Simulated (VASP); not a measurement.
A run of VASP 6.6.1 is set up as follows.

Contents of INCAR:

```
PREC     = Accurate       # precision mode
ENCUT    = 600            # plane-wave cutoff, eV
EDIFF    = 1E-6           # SCF threshold, eV
ISMEAR   = 0              # smearing method
SIGMA    = 0.02           # smearing width, eV
LREAL    = F              # projectors in reciprocal space
LASPH    = T              # aspherical terms in the spheres
NELM     = 120            # most SCF steps
ALGO     = Normal         # electronic algorithm
ISIF     = 2              # what is computed and relaxed
LWAVE    = F              # write WAVECAR
LCHARG   = T              # write CHGCAR
GGA      = PE             # functional
LELF     = T              # ELF
LVHAR    = T            
NBANDS   = 16             # bands
GGA_COMPAT= F
```

The input KPOINTS:

```
Automatic mesh
0
Gamma
  9 9 6
```

The input POSCAR:

```
AlN
1.0
    3.1297638667      0.0000000000      0.0000000000
   -1.5648819333      2.7104550164      0.0000000000
    0.0000000000      0.0000000000      5.0173206852
Al N
2 2
Direct
    0.3333333333      0.6666666667     -0.0022711167
    0.6666666667      0.3333333333      0.4977288833
    0.3333333333      0.6666666667      0.3792711167
    0.6666666667      0.3333333333      0.8792711167
```

Potentials or basis: VASP PAW PBE potentials, release 64 (Al, N).

Command:

```sh
$ cat potpaw_PBE.64/Al/POTCAR potpaw_PBE.64/N/POTCAR > POTCAR
$ mpirun -np 1 vasp_std > vasp.out
```

Task: What does it give for the band gap on the k mesh?

Result: 4.05 eV.

Task: Estimate the pressure.

Result: -0.3 GPa.

Run time: the PBE single point behind this (4 atoms in its input) took 30 s on one MPI rank of Intel Xeon 8481C. The host was shared with other jobs, which can slow a run.
